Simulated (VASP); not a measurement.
Wanted: the native input for a VASP 6.6.1 run.

- Task: single point
- Functional: PBEsol
- Potentials or basis: VASP PAW PBE potentials, release 64 (Al, C, H)
- Cutoff: 520 eV
- k mesh: 3 × 3 × 1
- Occupations: gaussian, width 0.1 eV
- Spin: no spin polarisation
- Dipole correction: no
- Further INCAR settings: ALGO = Normal; EDIFF = 1e-06; NBANDS = 34; NELMDL = -8

The structure of Al12H2C lies in POSCAR:

```
Al12H2C
1.0
    5.7275650000      0.0000000000      0.0000000000
    2.8637820000      4.9602170000      0.0000000000
    0.0000000000      0.0000000000     15.6765370000
Al C H
12 1 2
Direct
    0.1666666208      0.1666667003      0.0637895984
    0.6666667081      0.1666667003      0.0637895984
    0.1666666712      0.6666665995      0.0637895984
    0.6666667585      0.6666665995      0.0637895984
   -0.1619377157      0.3334170662      0.2107699551
    0.3404844968      0.3325116623      0.2084894770
   -0.1586486568      0.8337570715      0.2125722026
    0.3409612816      0.8312096023      0.2109724871
    0.0113504611      0.0017775432      0.3515700566
    0.4859964549      0.0385202905      0.3624147986
    0.0239259150      0.4849924913      0.3590734357
    0.5121829446      0.5020828726      0.3580568208
    0.6882318229      0.7053757930      0.4346733593
    0.8235155592      0.7663771565      0.4671969964
    0.6006571678      0.6473799433      0.4880432458
```

These files were run (other wordings do the same):

INCAR

```
SYSTEM = Al12H2C
  ALGO = Normal
  EDIFF = 1E-6
  ENCUT = 520
  GGA = PS
  GGA_COMPAT = .FALSE.
  ISIF = 2
  ISMEAR = 0
  LASPH = .TRUE.
  LCHARG = .FALSE.
  LREAL = .FALSE.
  LWAVE = .FALSE.
  NBANDS = 34
  NELM = 120
  NELMDL = -8
  PREC = Accurate
  SIGMA = 0.1
```

KPOINTS

```
k-points
0
G
  3 3 1
  0 0 0
```

Potentials or basis: VASP PAW PBE potentials, release 64 (Al, C, H).

The run is started by

```sh
$ cat potpaw_PBE.64/Al/POTCAR potpaw_PBE.64/C/POTCAR potpaw_PBE.64/H/POTCAR > POTCAR
$ mpirun -np 1 vasp_std > vasp.out
```

Results of the run:

```yaml
Largest_force: 0.196 eV/Å
Band_gap_on_the_k_mesh: zero (bands 21 and 22 overlap by 0.31 eV)
```

Caveat: the k points lie up to 0.42 Å⁻¹ apart; there is no dipole correction, which matters where the two faces differ; the PAW data sets were made with another functional, which shifts forces and pressure a little.

It took 5 min on 1 thread of Intel Xeon 8481C (shared host), peak memory 0.62 GiB.
